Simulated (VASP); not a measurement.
# BiIr (Fm-3m) in VASP: a series of runs

BiIr is run at these levels: PBEsol; tasks: single point, elastic constants.

Everything below comes from runs of VASP 6.6.1. Logs are shortened: lines on timing, memory, paths and dates and some standing lists are left out, and cuts for length are marked.

## Step 1: The cell of the first run

The structure is cubic, space group Fm-3m (No. 225). Conventional cell: a = 5.541 Å, b = 5.541 Å, c = 5.541 Å, α = 90.00°, β = 90.00°, γ = 90.00°. Ir (site symmetry m-3m) has 6 Bi at 2.77 Å within 3.7 Å. Bi (site symmetry m-3m) has 6 Ir at 2.77 Å within 3.7 Å.

## Step 2: Single point, PBEsol

Input file POSCAR:

```
BiIr
1.0
    0.0000000000      2.7702558665      2.7702558665
    2.7702558665      0.0000000000      2.7702558665
    2.7702558665      2.7702558665      0.0000000000
Ir Bi
1 1
Direct
    0.5000000000      0.5000000000      0.5000000000
    0.0000000000      0.0000000000      0.0000000000
```

Input file INCAR.step1:

```
SYSTEM = BiIr
  PREC = Accurate
  ENCUT = 520
  EDIFF = 1E-7
  ISMEAR = 0
  SIGMA = 0.05
  LREAL = .FALSE.
  LASPH = .TRUE.
  NELM = 60
  ALGO = Normal
  ISIF = 2
  LWAVE = .FALSE.
  LCHARG = .TRUE.
  LMAXMIX = 4
  GGA = PS
  NBANDS = 19
```

Input file KPOINTS.step1:

```
Automatic mesh
0
G
  10 10 10
  0 0 0
```

Input file INCAR.step2:

```
SYSTEM = BiIr
  PREC = Accurate
  ENCUT = 520
  EDIFF = 1E-7
  ISMEAR = -5
  SIGMA = 0.05
  LREAL = .FALSE.
  LASPH = .TRUE.
  NELM = 60
  ALGO = Normal
  ISIF = 2
  LWAVE = .FALSE.
  LCHARG = .FALSE.
  LMAXMIX = 4
  GGA = PS
  LORBIT = 11
  NBANDS = 19
  NEDOS = 1001
  ICHARG = 11
```

Input file KPOINTS.step2:

```
Automatic mesh
0
G
  15 15 15
  0 0 0
```

Potentials or basis: VASP PAW PBE potentials, release 64 (Ir, Bi_d).

Started as:

```bash
> cat potpaw_PBE.64/Ir/POTCAR potpaw_PBE.64/Bi_d/POTCAR > POTCAR
> cp INCAR.step1 INCAR
> cp KPOINTS.step1 KPOINTS
> mpirun -np 1 vasp_std > vasp.out
> cp INCAR.step2 INCAR
> cp KPOINTS.step2 KPOINTS
> mpirun -np 1 vasp_std > vasp.out
```

OUTCAR:

```text
SYSTEM = BiIr
   PREC = Accurate
   ENCUT = 520
   EDIFF = 1E-7
   ISMEAR = -5
   LREAL = .FALSE.
   LASPH = .TRUE.
   NELM = 60
   ISIF = 2
   GGA = PS
   LORBIT = 11
   ICHARG = 11

 ion  position               nearest neighbor table
   1  0.500  0.500  0.500-   2 2.77   2 2.77   2 2.77   2 2.77   2 2.77   2 2.77
   2  0.000  0.000  0.000-   1 2.77   1 2.77   1 2.77   1 2.77   1 2.77   1 2.77

  LATTYP: Found a face centered cubic cell.
 ALAT       =     5.5405117330

  Lattice vectors:

 A1 = (   0.0000000000,   2.7702558665,   2.7702558665)
 A2 = (   2.7702558665,   0.0000000000,   2.7702558665)
 A3 = (   2.7702558665,   2.7702558665,   0.0000000000)

Analysis of symmetry for initial positions (statically):
=====================================================================
 Subroutine PRICEL returns:
 Original cell was already a primitive cell.

 Routine SETGRP: Setting up the symmetry group for a
 face centered cubic supercell.

 Subroutine GETGRP returns: Found 48 space group operations
 (whereof 48 operations were pure point group operations)
 out of a pool of 48 trial point group operations.

The static configuration has the point symmetry O_h .

Analysis of symmetry for dynamics (positions and initial velocities):
=====================================================================
 Subroutine PRICEL returns:
 Original cell was already a primitive cell.

 Routine SETGRP: Setting up the symmetry group for a
 face centered cubic supercell.

 Subroutine GETGRP returns: Found 48 space group operations
 (whereof 48 operations were pure point group operations)
 out of a pool of 48 trial point group operations.

The dynamic configuration has the point symmetry O_h .

 Subroutine INISYM returns: Found 48 space group operations
 (whereof 48 operations are pure point group operations),
 and found     1 'primitive' translations

----------------------------------------------------------------------------------------

                                     Primitive cell

  volume of cell :      42.5196

  direct lattice vectors                    reciprocal lattice vectors
     0.000000000  2.770255866  2.770255866    -0.180488743  0.180488743  0.180488743
     2.770255866  0.000000000  2.770255866     0.180488743 -0.180488743  0.180488743
     2.770255866  2.770255866  0.000000000     0.180488743  0.180488743 -0.180488743

  length of vectors
     3.917733418  3.917733418  3.917733418     0.312615674  0.312615674  0.312615674

  position of ions in fractional coordinates (direct lattice)
     0.500000000  0.500000000  0.500000000
     0.000000000  0.000000000  0.000000000

  ion indices of the primitive-cell ions
   primitive index   ion index
                 1           1
                 2           2

----------------------------------------------------------------------------------------

 KPOINTS: Automatic mesh

Automatic generation of k-mesh.
 Grid dimensions read from file:
 generate k-points for:   15   15   15

 Generating k-lattice:

  Cartesian coordinates                     Fractional coordinates (reciprocal lattice)
    -0.012032583  0.012032583  0.012032583     0.066666667  0.000000000  0.000000000
     0.012032583 -0.012032583  0.012032583     0.000000000  0.066666667  0.000000000
     0.012032583  0.012032583 -0.012032583     0.000000000  0.000000000  0.066666667

  Length of vectors
     0.020841045  0.020841045  0.020841045

  Shift w.r.t. Gamma in fractional coordinates (k-lattice)
     0.000000000  0.000000000  0.000000000

 TETIRR: Found    484 inequivalent tetrahedra from    20250

 Subroutine IBZKPT returns following result:
 ===========================================

 Found    120 irreducible k-points:

 Following reciprocal coordinates:
            Coordinates               Weight
  0.000000  0.000000  0.000000      1.000000
  0.066667  0.000000  0.000000      8.000000
  0.133333  0.000000  0.000000      8.000000
  0.200000  0.000000  0.000000      8.000000
  0.266667  0.000000  0.000000      8.000000
  0.333333  0.000000  0.000000      8.000000
[... 16 lines left out ...]
  0.133333  0.133333  0.000000      6.000000
  0.200000  0.133333  0.000000     24.000000
 [... further k-points ...]
   k-points           NKPTS =    120   k-points in BZ     NKDIM =    120   number of bands    NBANDS=     19
   number of dos      NEDOS =   1001   number of ions     NIONS =      2
   total plane-waves  NPLWV =  27000
   dimension x,y,z NGX =    30 NGY =   30 NGZ =   30
   dimension x,y,z NGXF=    60 NGYF=   60 NGZF=   60
   ions per type =               1   1
   NGX,Y,Z   is equivalent  to a cutoff of  12.73, 12.73, 12.73 a.u.
   NGXF,Y,Z  is equivalent  to a cutoff of  25.46, 25.46, 25.46 a.u.
 SYSTEM =  BiIr
   PREC   = accura    normal or accurate (medium, high low for compatibility)
   ISTART =      0    job   : 0-new  1-cont  2-samecut
   ICHARG =     11    charge: 1-file 2-atom 10-const
   ISPIN  =      1    spin polarized calculation?
   LNONCOLLINEAR =      F non collinear calculations
   LSORBIT =      F    spin-orbit coupling
   LASPH  =      T    aspherical Exc in radial PAW
   ENCUT  =  520.0 eV  38.22 Ry    6.18 a.u.   7.28  7.28  7.28*2*pi/ulx,y,z
   NELM   =     60;   NELMIN=  2; NELMDL=  0     # of ELM steps
   EDIFF  = 0.1E-06   stopping-criterion for ELM
   LREAL  =      F    real-space projection
   EDIFFG = 0.1E-05   stopping-criterion for IOM
   NSW    =      0    number of steps for IOM
   IBRION =     -1    ionic relax: 0-MD 1-quasi-New 2-CG
   NFREE  =      0    steps in history (QN), initial steepest desc. (CG)
   ISIF   =      2    stress and relaxation
   ISYM   =      2    0-nonsym 1-usesym 2-fastsym
   POTIM  = 0.5000    time-step for ionic-motion
   TEBEG  =    0.0;   TEEND  =   0.0 temperature during run
   PSTRESS=    0.0 pullay stress
   NELECT =      24.0000    total number of electrons
   NUPDOWN=      -1.0000    fix difference up-down
   EMIN   =  10.00;   EMAX   =-10.00  energy-range for DOS
   EFERMI =   0.00;   METHOD = LEGACY
   ISMEAR =    -5;   SIGMA  =   0.05  broadening in eV -4-tet -1-fermi 0-gaus
   EFERMI_NEDOS =   21; number of points for ismear=-14 and -15
   IALGO  =     38    algorithm
   IMIX   =      4    mixing-type and parameters
     AMIX     =   0.40;   BMIX     =  1.00
     AMIX_MAG =   1.60;   BMIX_MAG =  1.00
  volume/ion in A,a.u.               =      21.26       143.47
  Fermi-wavevector in a.u.,A,eV,Ry     =   1.352951  2.556706 24.905139  1.830476
  Thomas-Fermi vector in A             =   2.480247
   LORBIT       =     11    0 simple, 1 ext, 2 COOP (PROOUT), +10 PAW based schemes
   GGA     = PS    functional components
   LHFCALC =     F    Hartree Fock is set to
   AEXX    =    0.0000 exact exchange contribution
   IVDW    =     0    specifies the selected vdW correction
   LEPSILON=     F    determine dielectric tensor
   LRPA    =     F    only Hartree local field effects (RPA)
 non-spin polarized calculation
 Fermi weights with tetrahedron method with Bloechl corrections
  energy-cutoff  :      520.00
  volume of cell :       42.52
 maximum number of plane-waves:      1167
 NGX is ok and might be reduce to    30

 number of electron      24.0000005 magnetization

 Free energy of the ion-electron system (eV)
  ---------------------------------------------------
  ext. energy  EPLUGINS =         0.00000000
  ---------------------------------------------------
  free energy    TOTEN  =       -13.03686591 eV

  energy without entropy =      -13.03686591  energy(sigma->0) =      -13.03686591

 E-fermi :   8.5465     XC(G=0): -11.9426

 val. band max:        8.6194540794   @ k =   0.4000   0.3333   0.0667
 cond. band min:       8.3892381995   @ k =  -0.2667   0.4000   0.1333
 fundamental gap:     -0.2302158799
 Fermi energy:         8.5464914907

 k-point     1 :       0.0000    0.0000    0.0000
  band No.  band energies     occupation
      1     -14.1590      2.00000
      2     -14.1590      2.00000
      3     -14.0880      2.00000
      4     -14.0880      2.00000
      5     -14.0880      2.00000
      6      -4.7104      2.00000
[... 11 lines left out ...]
     18      19.3755      0.00000
     19      19.3755      0.00000

 k-point     2 :       0.0667    0.0000    0.0000
  band No.  band energies     occupation
      1     -14.1570      2.00000
      2     -14.1570      2.00000
      3     -14.0873      2.00000
      4     -14.0863      2.00000
      5     -14.0863      2.00000
      6      -4.6455      2.00000
[... 11 lines left out ...]
     18      19.1437      0.00000
     19      19.1437      0.00000

 k-point     3 :       0.1333    0.0000    0.0000
  band No.  band energies     occupation
      1     -14.1516      2.00000
      2     -14.1516      2.00000
      3     -14.0852      2.00000
      4     -14.0810      2.00000
      5     -14.0810      2.00000
      6      -4.4531      2.00000
[... 11 lines left out ...]
     18      18.5869      0.00000
     19      18.5869      0.00000

 k-point     4 :       0.2000    0.0000    0.0000
  band No.  band energies     occupation
      1     -14.1441      2.00000
      2     -14.1441      2.00000
      3     -14.0821      2.00000
      4     -14.0729      2.00000
      5     -14.0729      2.00000
      6      -4.1414      2.00000
[... 11 lines left out ...]
     18      17.8873      0.00000
     19      17.8873      0.00000

 k-point     5 :       0.2667    0.0000    0.0000
  band No.  band energies     occupation
      1     -14.1362      2.00000
      2     -14.1362      2.00000
      3     -14.0785      2.00000
      4     -14.0627      2.00000
      5     -14.0627      2.00000
      6      -3.7274      2.00000
[... 11 lines left out ...]
     18      17.8801      0.00000
     19      18.2030      0.00000

 k-point     6 :       0.3333    0.0000    0.0000
  band No.  band energies     occupation
      1     -14.1292      2.00000
      2     -14.1292      2.00000
      3     -14.0751      2.00000
      4     -14.0523      2.00000
      5     -14.0523      2.00000
      6      -3.2460      2.00000
[... 11 lines left out ...]
     18      17.9999      0.00000
     19      19.6803      0.00000

 k-point     7 :       0.4000    0.0000    0.0000
  band No.  band energies     occupation
      1     -14.1240      2.00000
      2     -14.1240      2.00000
      3     -14.0725      2.00000
      4     -14.0438      2.00000
      5     -14.0438      2.00000
      6      -2.7699      2.00000
[... 11 lines left out ...]
     18      18.0840      0.00000
     19      21.2628      0.00000

 k-point     8 :       0.4667    0.0000    0.0000
  band No.  band energies     occupation
      1     -14.1214      2.00000
      2     -14.1214      2.00000
      3     -14.0711      2.00000
      4     -14.0390      2.00000
      5     -14.0390      2.00000
      6      -2.4430      2.00000
[... 256 lines left out ...]
 k-point    20 :      -0.2000    0.0667    0.0000
  band No.  band energies     occupation
      1     -14.1444      2.00000
      2     -14.1370      2.00000
      3     -14.0816      2.00000
      4     -14.0712      2.00000
      5     -14.0648      2.00000
      6      -3.9643      2.00000
[... 11 lines left out ...]
     18      17.3533      0.00000
     19      18.9445      0.00000

 k-point    21 :      -0.1333    0.0667    0.0000
  band No.  band energies     occupation
      1     -14.1507      2.00000
      2     -14.1454      2.00000
      3     -14.0851      2.00000
      4     -14.0793      2.00000
      5     -14.0738      2.00000
      6      -4.3078      2.00000
[... 11 lines left out ...]
     18      18.0477      0.00000
     19      19.0889      0.00000

 k-point    22 :      -0.0667    0.0667    0.0000
  band No.  band energies     occupation
      1     -14.1553      2.00000
      2     -14.1526      2.00000
      3     -14.0871      2.00000
      4     -14.0845      2.00000
      5     -14.0813      2.00000
      6      -4.5386      2.00000
[... 11 lines left out ...]
     18      18.7333      0.00000
     19      19.1609      0.00000

 k-point    23 :       0.1333    0.1333    0.0000
  band No.  band energies     occupation
      1     -14.1537      2.00000
      2     -14.1470      2.00000
      3     -14.0928      2.00000
      4     -14.0749      2.00000
      5     -14.0749      2.00000
      6      -4.3753      2.00000
[... 11 lines left out ...]
     18      18.9919      0.00000
     19      18.9919      0.00000

 k-point    24 :       0.2000    0.1333    0.0000
  band No.  band energies     occupation
      1     -14.1498      2.00000
      2     -14.1421      2.00000
      3     -14.0935      2.00000
      4     -14.0683      2.00000
      5     -14.0676      2.00000
      6      -4.1565      2.00000
[... 11 lines left out ...]
     18      18.8819      0.00000
     19      19.1488      0.00000

 [... further k-points ...]

------------------------ aborting loop because EDIFF is reached ----------------------------------------

  FORCE on cell =-STRESS in cart. coord.  units (eV):
  Direction    XX          YY          ZZ          XY          YZ          ZX
  --------------------------------------------------------------------------------------
  -------------------------------------------------------------------------------------
  Total        0.1273252      0.1273252      0.1273252      0.0000000      0.0000000      0.0000000
  in kB        4.7977260      4.7977260      4.7977260      0.0000000      0.0000000      0.0000000
  external PRESSURE =       4.7977260 kB  Pullay stress =       0.0000000 kB

 VOLUME and BASIS-vectors are now :
 -----------------------------------------------------------------------------
  energy-cutoff  :      520.00
  volume of cell :       42.52
      direct lattice vectors                 reciprocal lattice vectors
     0.000000000  2.770255866  2.770255866    -0.180488743  0.180488743  0.180488743
     2.770255866  0.000000000  2.770255866     0.180488743 -0.180488743  0.180488743
     2.770255866  2.770255866  0.000000000     0.180488743  0.180488743 -0.180488743

 POSITION                                       TOTAL-FORCE (eV/Angst)
 -----------------------------------------------------------------------------------
      2.77026      2.77026      2.77026        -0.000000      0.000000      0.000000
      0.00000      0.00000      0.00000         0.000000     -0.000000     -0.000000
 -----------------------------------------------------------------------------------
    total drift:                               -0.000000      0.000000      0.000000

  FREE ENERGIE OF THE ION-ELECTRON SYSTEM (eV)
  ---------------------------------------------------
  free  energy   TOTEN  =       -13.0368659107 eV

  energy  without entropy=      -13.0368659107  energy(sigma->0) =      -13.03686591

 total charge

# of ion       s       p       d       tot
------------------------------------------
    1        0.687   0.325   7.279   8.291
    2        1.441   1.430   9.999  12.870
--------------------------------------------------
tot          2.128   1.755  17.278  21.161
```

Wall time 42 s (1 thread of Intel Xeon 6975P-C (Granite Rapids), shared host); peak memory 0.23 GiB.

Results:

| Quantity | Value |
| --- | --- |
| Valence electrons inside the program's atomic spheres | Ir 8.29; Bi 12.87 |

Levels at points of the mesh, in eV from the Fermi level:
```tsv
k point	band 9	band 10	band 11	band 12	band 13	band 14	band 15	band 16
(0.00, 0.00, 0.00)	-2.04	-1.75	-1.75	1.99	1.99	1.99	4.05	7.52
```

Caveat: the PAW data sets were made with another functional, which shifts forces and pressure a little; spin-orbit coupling is left out, which moves the levels of the heavy elements.

(Part 1 of 2 ends here.)
